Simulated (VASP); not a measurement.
Wanted: the native input for a VASP 6.6.1 run.

* Task: single point
* Functional: LDA
* Potentials or basis: VASP PAW LDA potentials, release 64 (Sn_d, O)
* Cutoff: 520 eV
* k mesh: 8 × 8 × 8
* Occupations: gaussian, width 0.05 eV
* Spin: no spin polarisation
* Dipole correction: no
* Further INCAR settings: ALGO = Normal; EDIFF = 1e-06; NBANDS = 35

The structure of SnO2 lies in POSCAR:

```
SnO2
1.0
   -1.9861130378      1.9861130378      5.0901677925
    1.9861130378     -1.9861130378      5.0901677925
    1.9861130378      1.9861130378     -5.0901677925
Sn O
2 4
Direct
    0.7500000000      0.2500000000      0.5000000000
    0.0000000000      0.0000000000      0.0000000000
    0.7969975833      0.7969975833      0.0000000000
    0.9530024167      0.4530024167      0.5000000000
    0.2030024167      0.2030024167      0.0000000000
    0.5469975833      0.0469975833      0.5000000000
```

These files were run (other wordings do the same):

INCAR

```
SYSTEM = SnO2
PREC = Accurate ; ENCUT = 520
EDIFF = 1E-6 ; ISMEAR = 0
SIGMA = 0.05 ; LREAL = .FALSE.
LASPH = .TRUE. ; NELM = 100
ALGO = Normal ; ISIF = 2
LWAVE = .FALSE. ; LCHARG = .FALSE.
NBANDS = 35
```

KPOINTS

```
Automatic mesh
0
G
  8 8 8
  0 0 0
```

Potentials or basis: VASP PAW LDA potentials, release 64 (Sn_d, O).

Launch:

```sh
$ cat potpaw_LDA.64/Sn_d/POTCAR potpaw_LDA.64/O/POTCAR > POTCAR
$ mpirun -np 1 vasp_std > vasp.out
```

It gave:

```yaml
Pressure: 0.9 GPa
Largest_force: 0.039 eV/Å
Band_gap_on_the_k_mesh: 1.76 eV (least direct gap 2.16 eV)
```

Caveat: spin-orbit coupling is left out, which moves the levels of the heavy elements.

Run time: 6.6 min on 1 thread of Intel(R) Xeon(R) Platinum 8259CL CPU @ 2.50GHz (Skylake/Cascade Lake) (shared host), peak memory 0.33 GiB.
